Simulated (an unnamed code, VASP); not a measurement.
# One calculation of Ge, two programs

```
Ge
1.0
     3.95800    0.00000    0.00000
    -1.97900    3.42773    0.00000
     0.00000    0.00000   28.00000
Ge
2
Direct
  0.33333 0.66667 0.51275
  0.66667 0.33333 0.48725
```

Alike in both runs: task single point; functional LDA; k mesh 12 × 12 × 1; occupations gaussian, width 0.1 eV; no spin polarisation.

```csv
,VASP,unnamed code
version,VASP 6.6.1,unnamed code
potentials or method,"VASP PAW LDA potentials, release 64 (Ge_d), cutoff 520 eV","scalar-relativistic, plane waves, PAW"
valence electrons in the cell,28,28
```

The unnamed code gave:

```
gap on the k mesh at the Fermi level (eV) : none
rms of the force components (eV/Å)        : 0.186
```

Which values does VASP return?

gap on the k mesh at the Fermi level (eV): none; rms of the force components (eV/Å): 0.177.

LDA's correlation is that of Perdew and Zunger in VASP and of Perdew and Wang (1992) in the unnamed code. Atom by atom the forces differ by 0.009 eV/Å (rms over components). A gap of «none» marks a metal or a gap that the smearing closes. The unnamed code's warnings: xc potential rough in thin density.

Cost of the runs:

- unnamed code: 7.8 s of wall time on 1 thread of an Arm Neoverse V2, started by `dft run input.yaml --threads 1 --pin off --max-ram 3072MiB --backend cpu --events-out ev --progress --plain --runs-dir out`.

Each time is that of a single run on a shared host, so it is rough. A run may also have computed things that aren't shown. The unnamed code was a development build. These times show the scale of the cost.
